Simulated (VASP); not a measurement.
# SrO (Fm-3m) in VASP: further runs

SrO is run at these levels: LDA; tasks: single point, relaxation of cell and atoms.

Everything below comes from runs of VASP 6.6.1. Logs are shortened: lines on timing, memory, paths and dates and some standing lists are left out, and cuts for length are marked.

### Step 1. The cell of the first run

The structure is cubic, space group Fm-3m (No. 225). The conventional cell has a = 5.065 Å, b = 5.065 Å, c = 5.065 Å, α = 90.00°, β = 90.00°, γ = 90.00°. Sr (site symmetry m-3m) has 6 O at 2.53 Å within 3.3 Å. O (site symmetry m-3m) has 6 Sr at 2.53 Å within 3.3 Å.

### Step 2. Single point, LDA

Contents of INCAR:

```
SYSTEM = SrO
ALGO = Normal
EDIFF = 1E-6
ENCUT = 600
GGA = CA
GGA_COMPAT = .FALSE.
ISIF = 2
ISMEAR = 0
LASPH = .TRUE.
LCHARG = .FALSE.
LREAL = .FALSE.
LWAVE = .FALSE.
NBANDS = 15
NELM = 120
PREC = Accurate
SIGMA = 0.02
```

Contents of KPOINTS:

```
k-points
0
G
  8 8 8
  0 0 0
```

Contents of POSCAR:

```
SrO
1.0
    0.0000000000      2.5323402389      2.5323402389
    2.5323402389      0.0000000000      2.5323402389
    2.5323402389      2.5323402389      0.0000000000
Sr O
1 1
Direct
    0.0000000000      0.0000000000      0.0000000000
    0.5000000000      0.5000000000      0.5000000000
```

Potentials or basis: VASP PAW LDA potentials, release 64 (Sr_sv, O).

Started as:

```sh
$ cat potpaw_LDA.64/Sr_sv/POTCAR potpaw_LDA.64/O/POTCAR > POTCAR
$ mpirun -np 1 vasp_std > vasp.out
```

OUTCAR:

```text
SYSTEM = SrO
   EDIFF = 1E-6
   ENCUT = 600
   GGA = CA
   ISIF = 2
   ISMEAR = 0
   LASPH = .TRUE.
   LREAL = .FALSE.
   NELM = 120
   PREC = Accurate

 ion  position               nearest neighbor table
   1  0.000  0.000  0.000-   2 2.53   2 2.53   2 2.53   2 2.53   2 2.53   2 2.53
   2  0.500  0.500  0.500-   1 2.53   1 2.53   1 2.53   1 2.53   1 2.53   1 2.53

  LATTYP: Found a face centered cubic cell.
 ALAT       =     5.0646804778

  Lattice vectors:

 A1 = (   0.0000000000,   2.5323402389,   2.5323402389)
 A2 = (   2.5323402389,   0.0000000000,   2.5323402389)
 A3 = (   2.5323402389,   2.5323402389,   0.0000000000)

Analysis of symmetry for initial positions (statically):
=====================================================================
 Subroutine PRICEL returns:
 Original cell was already a primitive cell.

 Routine SETGRP: Setting up the symmetry group for a
 face centered cubic supercell.

 Subroutine GETGRP returns: Found 48 space group operations
 (whereof 48 operations were pure point group operations)
 out of a pool of 48 trial point group operations.

The static configuration has the point symmetry O_h .

Analysis of symmetry for dynamics (positions and initial velocities):
=====================================================================
 Subroutine PRICEL returns:
 Original cell was already a primitive cell.

 Routine SETGRP: Setting up the symmetry group for a
 face centered cubic supercell.

 Subroutine GETGRP returns: Found 48 space group operations
 (whereof 48 operations were pure point group operations)
 out of a pool of 48 trial point group operations.

The dynamic configuration has the point symmetry O_h .

 Subroutine INISYM returns: Found 48 space group operations
 (whereof 48 operations are pure point group operations),
 and found     1 'primitive' translations

----------------------------------------------------------------------------------------

                                     Primitive cell

  volume of cell :      32.4785

  direct lattice vectors                    reciprocal lattice vectors
     0.000000000  2.532340239  2.532340239    -0.197445822  0.197445822  0.197445822
     2.532340239  0.000000000  2.532340239     0.197445822 -0.197445822  0.197445822
     2.532340239  2.532340239  0.000000000     0.197445822  0.197445822 -0.197445822

  length of vectors
     3.581269910  3.581269910  3.581269910     0.341986195  0.341986195  0.341986195

  position of ions in fractional coordinates (direct lattice)
     0.000000000  0.000000000  0.000000000
     0.500000000  0.500000000  0.500000000

  ion indices of the primitive-cell ions
   primitive index   ion index
                 1           1
                 2           2

----------------------------------------------------------------------------------------

 KPOINTS: k-points

Automatic generation of k-mesh.
 Grid dimensions read from file:
 generate k-points for:    8    8    8

 Generating k-lattice:

  Cartesian coordinates                     Fractional coordinates (reciprocal lattice)
    -0.024680728  0.024680728  0.024680728     0.125000000  0.000000000  0.000000000
     0.024680728 -0.024680728  0.024680728     0.000000000  0.125000000  0.000000000
     0.024680728  0.024680728 -0.024680728     0.000000000  0.000000000  0.125000000

  Length of vectors
     0.042748274  0.042748274  0.042748274

  Shift w.r.t. Gamma in fractional coordinates (k-lattice)
     0.000000000  0.000000000  0.000000000

 Subroutine IBZKPT returns following result:
 ===========================================

 Found     29 irreducible k-points:

 Following reciprocal coordinates:
            Coordinates               Weight
  0.000000  0.000000  0.000000      1.000000
  0.125000  0.000000  0.000000      8.000000
  0.250000  0.000000  0.000000      8.000000
  0.375000  0.000000  0.000000      8.000000
  0.500000  0.000000  0.000000      4.000000
  0.125000  0.125000  0.000000      6.000000
[... 16 lines left out ...]
  0.500000  0.250000  0.125000     48.000000
 -0.375000  0.250000  0.125000     24.000000
 [... further k-points ...]
   k-points           NKPTS =     29   k-points in BZ     NKDIM =     29   number of bands    NBANDS=     15
   number of dos      NEDOS =    301   number of ions     NIONS =      2
   total plane-waves  NPLWV =  27000
   dimension x,y,z NGX =    30 NGY =   30 NGZ =   30
   dimension x,y,z NGXF=    60 NGYF=   60 NGZF=   60
   ions per type =               1   1
   NGX,Y,Z   is equivalent  to a cutoff of  13.93, 13.93, 13.93 a.u.
   NGXF,Y,Z  is equivalent  to a cutoff of  27.85, 27.85, 27.85 a.u.
 SYSTEM =  SrO
   PREC   = accura    normal or accurate (medium, high low for compatibility)
   ISTART =      0    job   : 0-new  1-cont  2-samecut
   ICHARG =      2    charge: 1-file 2-atom 10-const
   ISPIN  =      1    spin polarized calculation?
   LNONCOLLINEAR =      F non collinear calculations
   LSORBIT =      F    spin-orbit coupling
   LASPH  =      T    aspherical Exc in radial PAW
   ENCUT  =  600.0 eV  44.10 Ry    6.64 a.u.   7.15  7.15  7.15*2*pi/ulx,y,z
   NELM   =    120;   NELMIN=  2; NELMDL= -5     # of ELM steps
   EDIFF  = 0.1E-05   stopping-criterion for ELM
   LREAL  =      F    real-space projection
   EDIFFG = 0.1E-04   stopping-criterion for IOM
   NSW    =      0    number of steps for IOM
   IBRION =     -1    ionic relax: 0-MD 1-quasi-New 2-CG
   NFREE  =      0    steps in history (QN), initial steepest desc. (CG)
   ISIF   =      2    stress and relaxation
   ISYM   =      2    0-nonsym 1-usesym 2-fastsym
   POTIM  = 0.5000    time-step for ionic-motion
   TEBEG  =    0.0;   TEEND  =   0.0 temperature during run
   PSTRESS=    0.0 pullay stress
   NELECT =      16.0000    total number of electrons
   NUPDOWN=      -1.0000    fix difference up-down
   EMIN   =  10.00;   EMAX   =-10.00  energy-range for DOS
   EFERMI =   0.00;   METHOD = LEGACY
   ISMEAR =     0;   SIGMA  =   0.02  broadening in eV -4-tet -1-fermi 0-gaus
   EFERMI_NEDOS =   21; number of points for ismear=-14 and -15
   IALGO  =     38    algorithm
   IMIX   =      4    mixing-type and parameters
     AMIX     =   0.40;   BMIX     =  1.00
     AMIX_MAG =   1.60;   BMIX_MAG =  1.00
  volume/ion in A,a.u.               =      16.24       109.59
  Fermi-wavevector in a.u.,A,eV,Ry     =   1.292953  2.443327 22.745236  1.671728
  Thomas-Fermi vector in A             =   2.424629
   LORBIT       =      0    0 simple, 1 ext, 2 COOP (PROOUT), +10 PAW based schemes
   GGA     = CA    functional components
   LHFCALC =     F    Hartree Fock is set to
   AEXX    =    0.0000 exact exchange contribution
   IVDW    =     0    specifies the selected vdW correction
   LEPSILON=     F    determine dielectric tensor
   LRPA    =     F    only Hartree local field effects (RPA)
 non-spin polarized calculation
 Gauss-broadening in eV      SIGMA  =   0.02
  energy-cutoff  :      600.00
  volume of cell :       32.48
 maximum number of plane-waves:      1106
 NGX is ok and might be reduce to    30

 number of electron      15.9999999 magnetization

 Free energy of the ion-electron system (eV)
  ---------------------------------------------------
  ext. energy  EPLUGINS =         0.00000000
  ---------------------------------------------------
  free energy    TOTEN  =       -13.38882347 eV

  energy without entropy =      -13.38882347  energy(sigma->0) =      -13.38882347

 E-fermi :   1.7598     XC(G=0): -10.7424

 val. band max:        1.5692262483   @ k =   0.0000   0.0000   0.0000
 cond. band min:       4.6305424493   @ k =   0.5000   0.5000   0.0000
 fundamental gap:      3.0613162010
 Fermi energy:         1.7598084321

 k-point     1 :       0.0000    0.0000    0.0000
  band No.  band energies     occupation
      1     -30.3667      2.00000
      2     -13.2488      2.00000
      3     -12.0396      2.00000
      4     -12.0396      2.00000
      5     -12.0396      2.00000
      6       1.5692      2.00000
      7       1.5692      2.00000
      8       1.5692      2.00000
      9       5.7005      0.00000
     10       7.7676      0.00000
     11       7.7676      0.00000
     12       7.7676      0.00000
     13      10.0986      0.00000
     14      10.0986      0.00000
     15      14.2177      0.00000

 k-point     2 :       0.1250    0.0000    0.0000
  band No.  band energies     occupation
      1     -30.3413      2.00000
      2     -13.6609      2.00000
      3     -12.0537      2.00000
      4     -12.0537      2.00000
      5     -11.6864      2.00000
      6       1.0845      2.00000
      7       1.3495      2.00000
      8       1.3495      2.00000
      9       6.4258      0.00000
     10       7.6055      0.00000
     11       8.0948      0.00000
     12       8.0948      0.00000
     13      10.5445      0.00000
     14      10.5445      0.00000
     15      15.2903      0.00000

 k-point     3 :       0.2500    0.0000    0.0000
  band No.  band energies     occupation
      1     -30.2792      2.00000
      2     -14.3072      2.00000
      3     -12.0874      2.00000
      4     -12.0874      2.00000
      5     -11.1828      2.00000
      6       0.1983      2.00000
      7       0.8792      2.00000
      8       0.8792      2.00000
      9       7.5682      0.00000
     10       7.9921      0.00000
     11       8.9869      0.00000
     12       8.9869      0.00000
     13      11.6516      0.00000
     14      11.6516      0.00000
     15      17.4904      0.00000
[... 343 lines left out ...]
 k-point    23 :       0.5000    0.2500    0.1250
  band No.  band energies     occupation
      1     -30.1837      2.00000
      2     -14.5355      2.00000
      3     -12.4837      2.00000
      4     -12.2499      2.00000
      5     -11.1598      2.00000
      6      -0.0635      2.00000
      7       0.5564      2.00000
      8       1.0401      2.00000
      9       7.0939      0.00000
     10       8.9061      0.00000
     11      10.7595      0.00000
     12      10.8517      0.00000
     13      13.0315      0.00000
     14      14.0079      0.00000
     15      16.1996      0.00000

 k-point    24 :      -0.3750    0.2500    0.1250
  band No.  band energies     occupation
      1     -30.1627      2.00000
      2     -14.6139      2.00000
      3     -12.5111      2.00000
      4     -12.3167      2.00000
      5     -11.1285      2.00000
      6      -0.1097      2.00000
      7       0.6486      2.00000
      8       0.7516      2.00000
      9       7.9834      0.00000
     10       8.3514      0.00000
     11      11.2247      0.00000
     12      11.3167      0.00000
     13      13.6072      0.00000
     14      14.9074      0.00000
     15      15.2672      0.00000

 [... further k-points ...]

------------------------ aborting loop because EDIFF is reached ----------------------------------------

  FORCE on cell =-STRESS in cart. coord.  units (eV):
  Direction    XX          YY          ZZ          XY          YZ          ZX
  --------------------------------------------------------------------------------------
  -------------------------------------------------------------------------------------
  Total        0.1429027      0.1429027      0.1429027      0.0000000     -0.0000000     -0.0000000
  in kB        7.0494435      7.0494435      7.0494435      0.0000000     -0.0000000     -0.0000000
  external PRESSURE =       7.0494435 kB  Pullay stress =       0.0000000 kB

 VOLUME and BASIS-vectors are now :
 -----------------------------------------------------------------------------
  energy-cutoff  :      600.00
  volume of cell :       32.48
      direct lattice vectors                 reciprocal lattice vectors
     0.000000000  2.532340239  2.532340239    -0.197445822  0.197445822  0.197445822
     2.532340239  0.000000000  2.532340239     0.197445822 -0.197445822  0.197445822
     2.532340239  2.532340239  0.000000000     0.197445822  0.197445822 -0.197445822

 POSITION                                       TOTAL-FORCE (eV/Angst)
 -----------------------------------------------------------------------------------
      0.00000      0.00000      0.00000        -0.000000     -0.000000     -0.000000
      2.53234      2.53234      2.53234         0.000000      0.000000      0.000000
 -----------------------------------------------------------------------------------
    total drift:                                0.000000      0.000000      0.000000

  FREE ENERGIE OF THE ION-ELECTRON SYSTEM (eV)
  ---------------------------------------------------
  free  energy   TOTEN  =       -13.3888234670 eV

  energy  without entropy=      -13.3888234670  energy(sigma->0) =      -13.38882347
```

It took 21 s on 1 thread of Intel Xeon 8481C, shared host; peak memory 0.16 GiB.

Results:

```
Free energy            : -13.3888 eV
Pressure               : 0.7 GPa
Band gap on the k mesh : 3.06 eV (least direct gap 3.11 eV)
```

Levels at points of the mesh, in eV from the valence-band top:
```csv
k point,band 5,band 6,band 7,band 8,band 9,band 10,band 11,band 12
"(0.00, 0.00, 0.00)",-13.61,0.00,0.00,0.00,4.13,6.20,6.20,6.20
"(0.50, 0.00, 0.00)",-12.29,-2.33,-1.25,-1.25,6.64,8.63,9.07,9.07
"(0.50, 0.50, 0.00)",-14.05,-0.34,-0.05,-0.05,3.06,8.11,10.49,10.58
```

A k mesh can miss the band edges.

(Part 1 of 2 ends here.)
